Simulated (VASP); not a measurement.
Set up this calculation in VASP 6.6.1, as the native input.

- Task: relaxation of cell and atoms
- Functional: PBE
- Potentials or basis: VASP PAW PBE potentials, release 64 (Tb_3, W_sv, O), 4f in core
- Cutoff: 600 eV
- k mesh: 4 × 4 × 4
- Occupations: gaussian, width 0.2 eV
- Spin: no spin polarisation
- Dipole correction: no
- Further INCAR settings: ALGO = Normal; EDIFF = 1e-07; IBRION = 2; EDIFFG = -0.08; NSW = 36; ISIF = 3

The structure of Tb4WO lies in POSCAR:

```
Tb4WO
1.0
   -2.6920839700      2.6920839700      5.5634547200
    2.6920839700     -2.6920839700      5.5634547200
    2.6920839700      2.6920839700     -5.5634547200
Tb W O
4 1 1
Direct
    0.7500000000      0.2500000000      0.5000000000
    0.2500000000      0.7500000000      0.5000000000
    0.3312213200      0.3312213200      0.0000000000
    0.6687786800      0.6687786800      0.0000000000
    0.0000000000      0.0000000000      0.0000000000
    0.5000000000      0.5000000000      0.0000000000
```

The cell was generated, and may not be a known phase.

One way to write it, as run:

INCAR

```
SYSTEM = Tb4WO
PREC = Accurate
ENCUT = 600
EDIFF = 1E-7
ISMEAR = 0
SIGMA = 0.2
LREAL = .False.
LASPH = .True.
NELM = 200
ALGO = Normal
ISIF = 3
LWAVE = .False.
LCHARG = .False.
GGA = PE
IBRION = 2
NSW = 36
EDIFFG = -0.08
GGA_COMPAT = .False.
NELMIN = 4
LMAXMIX = 6
```

KPOINTS

```
regular mesh
0
Gamma
  4 4 4
  0 0 0
```

Potentials or basis: VASP PAW PBE potentials, release 64 (Tb_3, W_sv, O), 4f in core.

The run is started by

```sh
$ cat potpaw_PBE.64/Tb_3/POTCAR potpaw_PBE.64/W_sv/POTCAR potpaw_PBE.64/O/POTCAR > POTCAR
$ mpirun -np 1 vasp_std > vasp.out
```

Results of the run:

```
Relaxed volume                        : 32.36 Å³/atom
Relaxed cell                          : a = 6.567 Å, b = 6.567 Å, c = 6.567 Å, α = 121.91°, β = 121.91°, γ = 86.73°
Space group after relaxing (to 0.1 Å) : I4/mmm (No. 139)
Energy gained by relaxing             : 514.3 meV/atom
Ionic steps                           : 15
Pressure after relaxing               : -0.1 GPa
Largest force after relaxing          : 0.044 eV/Å
Band gap on the k mesh                : zero (bands 28 and 29 overlap by 0.49 eV)
```

Caveat: the volume moved by over 15 % at a fixed basis, so the end points are rough; spin-orbit coupling is left out, which moves the levels of the heavy elements; the 4f electrons are frozen in the core, so they carry no moment and show no levels; the run has no spin polarisation; the relaxation stopped at a loose force limit of 0.08 eV/Å, so its end isn't a converged minimum.

It took 38 min on 1 thread of AMD EPYC 7R43 64-Core Processor (Zen 3), with other jobs on the host, peak memory 0.5 GiB.
